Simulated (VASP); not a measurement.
# Si2AgRu2 (P1) in VASP: single point with PBE

Aim: the single point of Si2AgRu2 with PBE.

All numbers are computed with VASP 6.6.1; they aren't measurements. Logs are shortened: lines on timing, memory, paths and dates and some standing lists are left out, and cuts for length are marked.

### 1 The cell of the first run

The typed cell holds 5 atoms: a = 3.862 Å, b = 3.878 Å, c = 5.588 Å, α = 69.72°, β = 69.57°, γ = 89.99°.

### 2 Single point, PBE

Input file INCAR:

```
SYSTEM = Si2AgRu2
PREC = Accurate
ENCUT = 400
EDIFF = 1E-6
ISMEAR = 0
SIGMA = 0.1
LREAL = .False.
LASPH = .True.
NELM = 120
ALGO = Normal
ISIF = 2
LWAVE = .False.
LCHARG = .False.
GGA = PE
NBANDS = 32
GGA_COMPAT = .False.
```

Input file KPOINTS:

```
Automatic mesh
0
Gamma
  4 4 3
  0 0 0
```

Input file POSCAR:

```
Si2AgRu2
1.0
    0.0003760000      3.8616840000     -0.0077990000
    3.8779470000      0.0003760000      0.0012110000
    1.9376420000      1.9408130000     -4.8683210000
Ag Si Ru
1 2 2
Direct
    0.0148855651     -0.0040704385      0.0100391856
    0.3832263206      0.3694130396      0.2353931832
    0.6106132145      0.6163577082      0.7644543646
    0.7326304814      0.2449891591      0.5250456773
    0.2507609835      0.7545086592      0.5015782700
```

Potentials or basis: VASP PAW PBE potentials, release 64 (Ag, Si, Ru_pv).

Launch:

```sh
cat potpaw_PBE.64/Ag/POTCAR potpaw_PBE.64/Si/POTCAR potpaw_PBE.64/Ru_pv/POTCAR > POTCAR
mpirun -np 1 vasp_std > vasp.out
```

OUTCAR:

```text
SYSTEM = Si2AgRu2
   PREC = Accurate
   ENCUT = 400
   EDIFF = 1E-6
   ISMEAR = 0
   LREAL = .False.
   LASPH = .True.
   NELM = 120
   ISIF = 2
   GGA = PE

 ion  position               nearest neighbor table
   1  0.015  0.996  0.010-   2 2.87   3 2.91   3 2.92   2 2.94   2 2.96   4 2.98   2 3.03   5 3.04
                             3 3.05   3 3.06   5 3.11   4 3.12   5 3.13   4 3.15   5 3.16   4 3.18
   2  0.383  0.369  0.235-   5 2.27   3 2.29   4 2.38   5 2.39   4 2.41   1 2.87   1 2.94   1 2.96
                             1 3.03
   3  0.611  0.616  0.764-   4 2.23   2 2.29   4 2.29   5 2.29   5 2.34   1 2.91   1 2.92   1 3.05
                             1 3.06
   4  0.733  0.245  0.525-   3 2.23   3 2.29   2 2.38   2 2.41   5 2.72   5 2.73   5 2.75   5 2.76
                             1 2.98   1 3.12   1 3.15   1 3.18
   5  0.251  0.755  0.502-   2 2.27   3 2.29   3 2.34   2 2.39   4 2.72   4 2.73   4 2.75   4 2.76
                             1 3.04   1 3.11   1 3.13   1 3.16

  LATTYP: Found a triclinic cell.
 ALAT       =     5.5761887111
 B/A-ratio  =     0.6954476271
 C/A-ratio  =     0.6925324973
 COS(alpha) =     0.0001936943
 COS(beta)  =     0.3428171938
 COS(gamma) =     0.3483356632

  Lattice vectors:

 A1 = (   1.9406810000,   1.9212470000,   4.8617330000)
 A2 = (   3.8779470000,   0.0003760000,   0.0012110000)
 A3 = (   0.0003760000,   3.8616840000,  -0.0077990000)

Analysis of symmetry for initial positions (statically):
=====================================================================
 Subroutine PRICEL returns:
 Original cell was already a primitive cell.

 Routine SETGRP: Setting up the symmetry group for a
 triclinic supercell.

 Subroutine GETGRP returns: Found  1 space group operations
 (whereof  1 operations were pure point group operations)
 out of a pool of  2 trial point group operations.

The static configuration has the point symmetry C_1 .

Analysis of symmetry for dynamics (positions and initial velocities):
=====================================================================
 Subroutine PRICEL returns:
 Original cell was already a primitive cell.

 Routine SETGRP: Setting up the symmetry group for a
 triclinic supercell.

 Subroutine GETGRP returns: Found  1 space group operations
 (whereof  1 operations were pure point group operations)
 out of a pool of  2 trial point group operations.

The dynamic configuration has the point symmetry C_1 .

 Subroutine INISYM returns: Found  1 space group operations
 (whereof  1 operations are pure point group operations),
 and found     1 'primitive' translations

----------------------------------------------------------------------------------------

                                     Primitive cell

  volume of cell :      72.8555

  direct lattice vectors                    reciprocal lattice vectors
     0.000376000  3.861684000 -0.007799000    -0.000057385  0.259163003  0.103295517
     3.877947000  0.000376000  0.001211000     0.257836316  0.000182295  0.102694189
     1.937642000  1.940813000 -4.868321000     0.000064229 -0.000415131 -0.205549560

  length of vectors
     3.861691894  3.877947207  5.587643598     0.278990017  0.277535035  0.205549989

  position of ions in fractional coordinates (direct lattice)
     0.014885565  0.995929561  0.010039186
     0.383226321  0.369413040  0.235393183
     0.610613214  0.616357708  0.764454365
     0.732630481  0.244989159  0.525045677
     0.250760984  0.754508659  0.501578270

  ion indices of the primitive-cell ions
   primitive index   ion index
                 1           1
                 2           2
                 3           3
                 4           4
                 5           5

----------------------------------------------------------------------------------------

 KPOINTS: Automatic mesh

Automatic generation of k-mesh.
 Grid dimensions read from file:
 generate k-points for:    4    4    3

 Generating k-lattice:

  Cartesian coordinates                     Fractional coordinates (reciprocal lattice)
    -0.000014346  0.064790751  0.025823879     0.250000000  0.000000000 -0.000000000
     0.064459079  0.000045574  0.025673547    -0.000000000  0.250000000 -0.000000000
     0.000021410 -0.000138377 -0.068516520     0.000000000  0.000000000  0.333333333

  Length of vectors
     0.069747504  0.069383759  0.068516663

  Shift w.r.t. Gamma in fractional coordinates (k-lattice)
     0.000000000  0.000000000  0.000000000

 Subroutine IBZKPT returns following result:
 ===========================================

 Found     26 irreducible k-points:

 Following reciprocal coordinates:
            Coordinates               Weight
  0.000000  0.000000  0.000000      1.000000
  0.250000  0.000000  0.000000      2.000000
  0.500000  0.000000  0.000000      1.000000
  0.000000  0.250000  0.000000      2.000000
  0.250000  0.250000  0.000000      2.000000
  0.500000  0.250000  0.000000      2.000000
[... 16 lines left out ...]
  0.000000 -0.250000  0.333333      2.000000
  0.250000 -0.250000  0.333333      2.000000
 [... further k-points ...]
   k-points           NKPTS =     26   k-points in BZ     NKDIM =     26   number of bands    NBANDS=     32
   number of dos      NEDOS =    301   number of ions     NIONS =      5
   total plane-waves  NPLWV =  28224
   dimension x,y,z NGX =    28 NGY =   28 NGZ =   36
   dimension x,y,z NGXF=    56 NGYF=   56 NGZF=   72
   ions per type =               1   2   2
   NGX,Y,Z   is equivalent  to a cutoff of  12.05, 12.00, 10.71 a.u.
   NGXF,Y,Z  is equivalent  to a cutoff of  24.11, 24.01, 21.42 a.u.
 SYSTEM =  Si2AgRu2
   PREC   = accura    normal or accurate (medium, high low for compatibility)
   ISTART =      0    job   : 0-new  1-cont  2-samecut
   ICHARG =      2    charge: 1-file 2-atom 10-const
   ISPIN  =      1    spin polarized calculation?
   LNONCOLLINEAR =      F non collinear calculations
   LSORBIT =      F    spin-orbit coupling
   LASPH  =      T    aspherical Exc in radial PAW
   ENCUT  =  400.0 eV  29.40 Ry    5.42 a.u.   6.30  6.32  9.11*2*pi/ulx,y,z
   NELM   =    120;   NELMIN=  2; NELMDL= -5     # of ELM steps
   EDIFF  = 0.1E-05   stopping-criterion for ELM
   LREAL  =      F    real-space projection
   EDIFFG = 0.1E-04   stopping-criterion for IOM
   NSW    =      0    number of steps for IOM
   IBRION =     -1    ionic relax: 0-MD 1-quasi-New 2-CG
   NFREE  =      0    steps in history (QN), initial steepest desc. (CG)
   ISIF   =      2    stress and relaxation
   ISYM   =      2    0-nonsym 1-usesym 2-fastsym
   POTIM  = 0.5000    time-step for ionic-motion
   TEBEG  =    0.0;   TEEND  =   0.0 temperature during run
   PSTRESS=    0.0 pullay stress
   NELECT =      47.0000    total number of electrons
   NUPDOWN=      -1.0000    fix difference up-down
   EMIN   =  10.00;   EMAX   =-10.00  energy-range for DOS
   EFERMI =   0.00;   METHOD = LEGACY
   ISMEAR =     0;   SIGMA  =   0.10  broadening in eV -4-tet -1-fermi 0-gaus
   EFERMI_NEDOS =   21; number of points for ismear=-14 and -15
   IALGO  =     38    algorithm
   IMIX   =      4    mixing-type and parameters
     AMIX     =   0.40;   BMIX     =  1.00
     AMIX_MAG =   1.60;   BMIX_MAG =  1.00
  volume/ion in A,a.u.               =      14.57        98.33
  Fermi-wavevector in a.u.,A,eV,Ry     =   1.414556  2.673123 27.224826  2.000968
  Thomas-Fermi vector in A             =   2.536086
   LORBIT       =      0    0 simple, 1 ext, 2 COOP (PROOUT), +10 PAW based schemes
   GGA     = PE    functional components
   LHFCALC =     F    Hartree Fock is set to
   AEXX    =    0.0000 exact exchange contribution
   IVDW    =     0    specifies the selected vdW correction
   LEPSILON=     F    determine dielectric tensor
   LRPA    =     F    only Hartree local field effects (RPA)
 non-spin polarized calculation
 Gauss-broadening in eV      SIGMA  =   0.10
  energy-cutoff  :      400.00
  volume of cell :       72.86
 maximum number of plane-waves:      1336
 NGX is ok and might be reduce to    28

 number of electron      47.0000009 magnetization

 Free energy of the ion-electron system (eV)
  ---------------------------------------------------
  ext. energy  EPLUGINS =         0.00000000
  ---------------------------------------------------
  free energy    TOTEN  =       -32.46810342 eV

  energy without entropy =      -32.44584915  energy(sigma->0) =      -32.45697629

 E-fermi :  10.0165     XC(G=0): -12.3822

 val. band max:       10.0049083180   @ k =   0.5000   0.5000   0.3333
 cond. band min:      10.0177668129   @ k =   0.2500   0.0000   0.0000
 fundamental gap:      0.0128584949
 Fermi energy:        10.0165209542

 k-point     1 :       0.0000    0.0000    0.0000
  band No.  band energies     occupation
      1     -32.2765      2.00000
      2     -32.2591      2.00000
      3     -31.9308      2.00000
      4     -31.8528      2.00000
      5     -31.8285      2.00000
      6     -31.8023      2.00000
[... 24 lines left out ...]
     31      18.6625      0.00000
     32      18.9072      0.00000

 k-point     2 :       0.2500    0.0000    0.0000
  band No.  band energies     occupation
      1     -32.2149      2.00000
      2     -32.2037      2.00000
      3     -31.9209      2.00000
      4     -31.9031      2.00000
      5     -31.8983      2.00000
      6     -31.8272      2.00000
[... 24 lines left out ...]
     31      18.1035      0.00000
     32      18.3108      0.00000
[... 733 lines left out ...]
     31      17.3871      0.00000
     32      18.1887      0.00000

 k-point    24 :       0.2500   -0.2500    0.3333
  band No.  band energies     occupation
      1     -32.3036      2.00000
      2     -32.0934      2.00000
      3     -32.0254      2.00000
      4     -31.8998      2.00000
      5     -31.8474      2.00000
      6     -31.8084      2.00000
[... 24 lines left out ...]
     31      17.5499      0.00000
     32      17.8682      0.00000

 [... further k-points ...]

------------------------ aborting loop because EDIFF is reached ----------------------------------------

  FORCE on cell =-STRESS in cart. coord.  units (eV):
  Direction    XX          YY          ZZ          XY          YZ          ZX
  --------------------------------------------------------------------------------------
  -------------------------------------------------------------------------------------
  Total       10.2644837      7.1062151      4.5288993      0.0110033     -0.4939955      0.3217117
  in kB      225.7281094    156.2740572     99.5958394      0.2419753    -10.8635431      7.0748207
  external PRESSURE =     160.5326686 kB  Pullay stress =       0.0000000 kB

 VOLUME and BASIS-vectors are now :
 -----------------------------------------------------------------------------
  energy-cutoff  :      400.00
  volume of cell :       72.86
      direct lattice vectors                 reciprocal lattice vectors
     0.000376000  3.861684000 -0.007799000    -0.000057385  0.259163003  0.103295517
     3.877947000  0.000376000  0.001211000     0.257836316  0.000182295  0.102694189
     1.937642000  1.940813000 -4.868321000     0.000064229 -0.000415131 -0.205549560

 POSITION                                       TOTAL-FORCE (eV/Angst)
 -----------------------------------------------------------------------------------
      3.88162      0.07734     -0.04778        -0.091820     -0.231896      0.003457
      1.88882      1.93689     -1.14851         0.871292     -0.048899     -0.378702
      3.87167      3.84189     -3.72562         0.609906      0.428928     -1.112068
      1.96768      3.84829     -2.56151        -0.606273      0.344454      1.396213
      3.89792      1.94211     -2.44289        -0.783106     -0.492587      0.091100
 -----------------------------------------------------------------------------------
    total drift:                                0.000395     -0.000201     -0.000119

  FREE ENERGIE OF THE ION-ELECTRON SYSTEM (eV)
  ---------------------------------------------------
  free  energy   TOTEN  =       -32.4681034231 eV

  energy  without entropy=      -32.4458491501  energy(sigma->0) =      -32.45697629
```

It took 58 s on 1 thread of Intel Xeon 8481C, shared host; peak memory 0.19 GiB.

Results:

- Free energy: -32.4681 eV
- Pressure: 16.1 GPa
- Largest force: 1.561 eV/Å
- Band gap on the k mesh: zero (an odd number of electrons rules out a gap without spin polarisation)

Forces on the atoms (eV/Å):
```
Ag  -0.092 -0.232  0.003
Si   0.871 -0.049 -0.379
Si   0.610  0.429 -1.112
Ru  -0.606  0.344  1.396
Ru  -0.783 -0.493  0.091
```

Levels at points of the mesh, in eV from the Fermi level:
| k point | band 20 | band 21 | band 22 | band 23 | band 24 | band 25 | band 26 | band 27 | band 28 | band 29 |
| --- | --- | --- | --- | --- | --- | --- | --- | --- | --- | --- |
| (0.00, 0.00, 0.00) | -1.05 | -0.52 | -0.33 | 0.73 | 2.49 | 2.75 | 2.82 | 2.92 | 3.14 | 3.28 |
| (0.50, 0.00, 0.00) | -1.60 | -1.46 | -1.27 | -1.12 | -0.79 | 1.31 | 3.16 | 4.12 | 5.25 | 5.40 |
| (0.00, 0.50, 0.00) | -1.63 | -1.53 | -1.26 | -1.11 | -1.04 | 1.26 | 2.97 | 3.84 | 5.33 | 5.77 |
| (0.50, 0.50, 0.00) | -1.86 | -1.64 | -1.14 | -0.89 | -0.11 | 0.02 | 2.47 | 2.92 | 3.68 | 3.87 |

Caveat: the k points lie up to 0.44 Å⁻¹ apart, too coarse for converged energies and pressures of a metal; forces of over 1 eV/Å act on the atoms, so gaps and moduli don't describe the material at rest.
